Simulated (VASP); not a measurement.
A run of VASP 6.6.1 is set up as follows.

INCAR

```
SYSTEM = MgS
PREC     = Accurate       ! precision mode
ENCUT    = 520            ! plane-wave cutoff, eV
EDIFF    = 1E-7           ! SCF threshold, eV
ISMEAR   = 0              ! smearing method
SIGMA    = 0.02           ! smearing width, eV
LREAL    = .FALSE.        ! projectors in reciprocal space
LASPH    = .TRUE.         ! aspherical terms in the spheres
NELM     = 120            ! most SCF steps
ALGO     = Normal         ! electronic algorithm
ISIF     = 2              ! what is computed and relaxed
LWAVE    = .FALSE.        ! write WAVECAR
LCHARG   = .FALSE.        ! write CHGCAR
IBRION   = 2              ! ionic algorithm
NSW      = 60             ! ionic steps
EDIFFG   = -0.002         ! ionic threshold
GGA_COMPAT= .FALSE.      
NELMIN   = 4
```

The input KPOINTS:

```
regular mesh
0
G
  6 6 6
  0 0 0
```

The input POSCAR:

```
MgS
1.0
    0.0000000000      2.5392929386      2.5785876537
    2.5392929386      0.0000000000      2.5785876537
    2.5392929386      2.5392929386      0.0000000000
Mg S
1 1
Direct
    0.0000000000      0.0000000000      0.0000000000
    0.5000000000      0.5000000000      0.5000000000
```

Potentials or basis: VASP PAW LDA potentials, release 64 (Mg, S).

Launch:

```bash
$ cat potpaw_LDA.64/Mg/POTCAR potpaw_LDA.64/S/POTCAR > POTCAR
$ mpirun -np 1 vasp_std > vasp.out
```

(1) Predict the band gap on the k mesh.

## Answers

(1) 2.60 eV (least direct gap 3.91 eV).

Caveat: the cell differs from its parent crystal (strained cell).

Time and hardware: the LDA relaxation behind this (2 atoms in its input) needed 7.3 s (wall time) on one MPI rank of Intel Xeon (Emerald Rapids). The host was shared with other jobs, which can slow a run.
